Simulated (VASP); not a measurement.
# Ag (Fm-3m) in VASP: single point with PBE

Aim: the single point of Ag with PBE.

Everything below comes from runs of VASP 6.6.1. Logs are shortened: lines on timing, memory, paths and dates and some standing lists are left out, and cuts for length are marked.

### Step 1. The cell of the first run

It takes space group Fm-3m (No. 225, cubic). The conventional cell has a = 4.148 Å, b = 4.148 Å, c = 4.148 Å, α = 90.00°, β = 90.00°, γ = 90.00°. Within 3.9 Å of Ag (site symmetry m-3m) lie 12 Ag at 2.93 Å.

### Step 2. Single point, PBE

The input, INCAR:

```
PREC = Accurate ; ENCUT = 500
EDIFF = 1E-6 ; ISMEAR = 0
SIGMA = 0.1 ; LREAL = F
LASPH = T ; NELM = 120
ALGO = Normal ; ISIF = 2
LWAVE = F ; LCHARG = F
GGA = PE ; NBANDS = 12
GGA_COMPAT = F
```

The input, KPOINTS:

```
Automatic mesh
0
Gamma
  18 18 18
```

The input, POSCAR:

```
Ag
1.0
    0.0000000000      2.0739679081      2.0739679081
    2.0739679081      0.0000000000      2.0739679081
    2.0739679081      2.0739679081      0.0000000000
Ag
1
Direct
    0.0000000000      0.0000000000      0.0000000000
```

Potentials or basis: VASP PAW PBE potentials, release 64 (Ag).

On the command line:

```sh
$ cat potpaw_PBE.64/Ag/POTCAR > POTCAR
$ mpirun -np 1 vasp_std > vasp.out
```

OUTCAR:

```text
PREC = Accurate
   ENCUT = 500
   EDIFF = 1E-6
   ISMEAR = 0
   LREAL = F
   LASPH = T
   NELM = 120
   ISIF = 2
   GGA = PE

 ion  position               nearest neighbor table
   1  0.000  0.000  0.000-

  LATTYP: Found a face centered cubic cell.
 ALAT       =     4.1479358162

  Lattice vectors:

 A1 = (   0.0000000000,   2.0739679081,   2.0739679081)
 A2 = (   2.0739679081,   0.0000000000,   2.0739679081)
 A3 = (   2.0739679081,   2.0739679081,   0.0000000000)

Analysis of symmetry for initial positions (statically):
=====================================================================
 Subroutine PRICEL returns:
 Original cell was already a primitive cell.

 Routine SETGRP: Setting up the symmetry group for a
 face centered cubic supercell.

 Subroutine GETGRP returns: Found 48 space group operations
 (whereof 48 operations were pure point group operations)
 out of a pool of 48 trial point group operations.

The static configuration has the point symmetry O_h .

Analysis of symmetry for dynamics (positions and initial velocities):
=====================================================================
 Subroutine PRICEL returns:
 Original cell was already a primitive cell.

 Routine SETGRP: Setting up the symmetry group for a
 face centered cubic supercell.

 Subroutine GETGRP returns: Found 48 space group operations
 (whereof 48 operations were pure point group operations)
 out of a pool of 48 trial point group operations.

The dynamic configuration has the point symmetry O_h .

 Subroutine INISYM returns: Found 48 space group operations
 (whereof 48 operations are pure point group operations),
 and found     1 'primitive' translations

----------------------------------------------------------------------------------------

                                     Primitive cell

  volume of cell :      17.8417

  direct lattice vectors                    reciprocal lattice vectors
     0.000000000  2.073967908  2.073967908    -0.241083769  0.241083769  0.241083769
     2.073967908  0.000000000  2.073967908     0.241083769 -0.241083769  0.241083769
     2.073967908  2.073967908  0.000000000     0.241083769  0.241083769 -0.241083769

  length of vectors
     2.933033544  2.933033544  2.933033544     0.417569337  0.417569337  0.417569337

  position of ions in fractional coordinates (direct lattice)
     0.000000000  0.000000000  0.000000000

  ion indices of the primitive-cell ions
   primitive index   ion index
                 1           1

----------------------------------------------------------------------------------------

 KPOINTS: Automatic mesh

Automatic generation of k-mesh.
 Grid dimensions read from file:
 generate k-points for:   18   18   18

 Generating k-lattice:

  Cartesian coordinates                     Fractional coordinates (reciprocal lattice)
    -0.013393543  0.013393543  0.013393543     0.055555556  0.000000000  0.000000000
     0.013393543 -0.013393543  0.013393543     0.000000000  0.055555556  0.000000000
     0.013393543  0.013393543 -0.013393543     0.000000000  0.000000000  0.055555556

  Length of vectors
     0.023198296  0.023198296  0.023198296

  Shift w.r.t. Gamma in fractional coordinates (k-lattice)
     0.000000000  0.000000000  0.000000000

 Subroutine IBZKPT returns following result:
 ===========================================

 Found    195 irreducible k-points:

 Following reciprocal coordinates:
            Coordinates               Weight
  0.000000  0.000000  0.000000      1.000000
  0.055556  0.000000  0.000000      8.000000
  0.111111  0.000000  0.000000      8.000000
  0.166667  0.000000  0.000000      8.000000
  0.222222  0.000000  0.000000      8.000000
  0.277778  0.000000  0.000000      8.000000
[... 16 lines left out ...]
 -0.277778  0.055556  0.000000     24.000000
 -0.222222  0.055556  0.000000     24.000000
 [... further k-points ...]
   k-points           NKPTS =    195   k-points in BZ     NKDIM =    195   number of bands    NBANDS=     12
   number of dos      NEDOS =    301   number of ions     NIONS =      1
   total plane-waves  NPLWV =  13824
   dimension x,y,z NGX =    24 NGY =   24 NGZ =   24
   dimension x,y,z NGXF=    48 NGYF=   48 NGZF=   48
   ions per type =               1
   NGX,Y,Z   is equivalent  to a cutoff of  13.60, 13.60, 13.60 a.u.
   NGXF,Y,Z  is equivalent  to a cutoff of  27.21, 27.21, 27.21 a.u.
 SYSTEM =  unknown system
   PREC   = accura    normal or accurate (medium, high low for compatibility)
   ISTART =      0    job   : 0-new  1-cont  2-samecut
   ICHARG =      2    charge: 1-file 2-atom 10-const
   ISPIN  =      1    spin polarized calculation?
   LNONCOLLINEAR =      F non collinear calculations
   LSORBIT =      F    spin-orbit coupling
   LASPH  =      T    aspherical Exc in radial PAW
   ENCUT  =  500.0 eV  36.75 Ry    6.06 a.u.   5.35  5.35  5.35*2*pi/ulx,y,z
   NELM   =    120;   NELMIN=  2; NELMDL= -5     # of ELM steps
   EDIFF  = 0.1E-05   stopping-criterion for ELM
   LREAL  =      F    real-space projection
   EDIFFG = 0.1E-04   stopping-criterion for IOM
   NSW    =      0    number of steps for IOM
   IBRION =     -1    ionic relax: 0-MD 1-quasi-New 2-CG
   NFREE  =      0    steps in history (QN), initial steepest desc. (CG)
   ISIF   =      2    stress and relaxation
   ISYM   =      2    0-nonsym 1-usesym 2-fastsym
   POTIM  = 0.5000    time-step for ionic-motion
   TEBEG  =    0.0;   TEEND  =   0.0 temperature during run
   PSTRESS=    0.0 pullay stress
   NELECT =      11.0000    total number of electrons
   NUPDOWN=      -1.0000    fix difference up-down
   EMIN   =  10.00;   EMAX   =-10.00  energy-range for DOS
   EFERMI =   0.00;   METHOD = LEGACY
   ISMEAR =     0;   SIGMA  =   0.10  broadening in eV -4-tet -1-fermi 0-gaus
   EFERMI_NEDOS =   21; number of points for ismear=-14 and -15
   IALGO  =     38    algorithm
   IMIX   =      4    mixing-type and parameters
     AMIX     =   0.40;   BMIX     =  1.00
     AMIX_MAG =   1.60;   BMIX_MAG =  1.00
  volume/ion in A,a.u.               =      17.84       120.40
  Fermi-wavevector in a.u.,A,eV,Ry     =   1.393350  2.633051 26.414697  1.941425
  Thomas-Fermi vector in A             =   2.517005
   LORBIT       =      0    0 simple, 1 ext, 2 COOP (PROOUT), +10 PAW based schemes
   GGA     = PE    functional components
   LHFCALC =     F    Hartree Fock is set to
   AEXX    =    0.0000 exact exchange contribution
   IVDW    =     0    specifies the selected vdW correction
   LEPSILON=     F    determine dielectric tensor
   LRPA    =     F    only Hartree local field effects (RPA)
 non-spin polarized calculation
 Gauss-broadening in eV      SIGMA  =   0.10
  energy-cutoff  :      500.00
  volume of cell :       17.84
 maximum number of plane-waves:       467
 NGX is ok and might be reduce to    24

 number of electron      11.0000000 magnetization

 Free energy of the ion-electron system (eV)
  ---------------------------------------------------
  ext. energy  EPLUGINS =         0.00000000
  ---------------------------------------------------
  free energy    TOTEN  =        -2.72084471 eV

  energy without entropy =       -2.71975735  energy(sigma->0) =       -2.72030103

 E-fermi :   7.7843     XC(G=0): -11.9410

 val. band max:        7.7537467848   @ k =   0.5000   0.1667   0.0556
 cond. band min:       7.8934270513   @ k =   0.5000   0.3333   0.1111
 fundamental gap:      0.1396802665
 Fermi energy:         7.7842674027

 k-point     1 :       0.0000    0.0000    0.0000
  band No.  band energies     occupation
      1       0.3751      2.00000
      2       3.1680      2.00000
      3       3.1680      2.00000
      4       3.1680      2.00000
      5       4.1216      2.00000
      6       4.1216      2.00000
      7      23.7346      0.00000
      8      27.0444      0.00000
      9      27.0444      0.00000
     10      27.0444      0.00000
     11      31.7437      0.00000
     12      32.6034      0.00000

 k-point     2 :       0.0556    0.0000    0.0000
  band No.  band energies     occupation
      1       0.4683      2.00000
      2       3.1476      2.00000
      3       3.1931      2.00000
      4       3.1931      2.00000
      5       4.1121      2.00000
      6       4.1121      2.00000
      7      23.7394      0.00000
      8      26.2031      0.00000
      9      27.0694      0.00000
     10      27.0694      0.00000
     11      31.7533      0.00000
     12      32.5170      0.00000

 k-point     3 :       0.1111    0.0000    0.0000
  band No.  band energies     occupation
      1       0.7381      2.00000
      2       3.1005      2.00000
      3       3.2583      2.00000
      4       3.2583      2.00000
      5       4.0937      2.00000
      6       4.0937      2.00000
      7      23.3792      0.00000
      8      24.8893      0.00000
      9      27.1229      0.00000
     10      27.1229      0.00000
     11      30.9333      0.00000
     12      32.1928      0.00000
[... 286 lines left out ...]
 k-point    23 :      -0.2778    0.0556    0.0000
  band No.  band energies     occupation
      1       1.8725      2.00000
      2       3.2917      2.00000
      3       3.3481      2.00000
      4       3.7938      2.00000
      5       4.2573      2.00000
      6       4.7434      2.00000
      7      16.9222      0.00000
      8      23.5020      0.00000
      9      25.4565      0.00000
     10      27.7048      0.00000
     11      29.6270      0.00000
     12      29.7817      0.00000

 k-point    24 :      -0.2222    0.0556    0.0000
  band No.  band energies     occupation
      1       1.7348      2.00000
      2       3.1932      2.00000
      3       3.3951      2.00000
      4       3.4222      2.00000
      5       4.0807      2.00000
      6       4.4232      2.00000
      7      19.0339      0.00000
      8      23.7897      0.00000
      9      26.0006      0.00000
     10      28.3975      0.00000
     11      29.1518      0.00000
     12      30.0562      0.00000

 [... further k-points ...]
[... 5 lines left out ...]
  --------------------------------------------------------------------------------------
  -------------------------------------------------------------------------------------
  Total       -0.0130677     -0.0130677     -0.0130677     -0.0000000      0.0000000     -0.0000000
  in kB       -1.1734771     -1.1734771     -1.1734771     -0.0000000      0.0000000     -0.0000000
  external PRESSURE =      -1.1734771 kB  Pullay stress =       0.0000000 kB

 VOLUME and BASIS-vectors are now :
 -----------------------------------------------------------------------------
  energy-cutoff  :      500.00
  volume of cell :       17.84
      direct lattice vectors                 reciprocal lattice vectors
     0.000000000  2.073967908  2.073967908    -0.241083769  0.241083769  0.241083769
     2.073967908  0.000000000  2.073967908     0.241083769 -0.241083769  0.241083769
     2.073967908  2.073967908  0.000000000     0.241083769  0.241083769 -0.241083769

 POSITION                                       TOTAL-FORCE (eV/Angst)
 -----------------------------------------------------------------------------------
      0.00000      0.00000      0.00000         0.000000      0.000000     -0.000000
 -----------------------------------------------------------------------------------
    total drift:                               -0.000000      0.000000     -0.000000

  FREE ENERGIE OF THE ION-ELECTRON SYSTEM (eV)
  ---------------------------------------------------
  free  energy   TOTEN  =        -2.7208447063 eV

  energy  without entropy=       -2.7197573520  energy(sigma->0) =       -2.72030103
```

It took 41 s on 1 thread of Intel Xeon 8259CL, shared host; peak memory 0.17 GiB.

What came out:

| Item | Value |
| --- | --- |
| Free energy | -2.7208 eV |
| Pressure | -0.1 GPa |
| Band gap on the k mesh | zero (an odd number of electrons rules out a gap without spin polarisation) |

Levels at points of the mesh, in eV from the Fermi level:
```csv
k point,band 3,band 4,band 5,band 6,band 7,band 8,band 9,band 10
"(0.00, 0.00, 0.00)",-4.62,-4.62,-3.66,-3.66,15.95,19.26,19.26,19.26
"(0.50, 0.00, 0.00)",-4.64,-2.93,-2.93,-0.24,3.39,15.18,17.44,17.44
"(0.50, 0.50, 0.00)",-2.96,-2.74,-2.74,1.68,6.43,10.47,10.47,16.68
```

The gap in the log of VASP goes by the Fermi energy; the results here count the filled bands.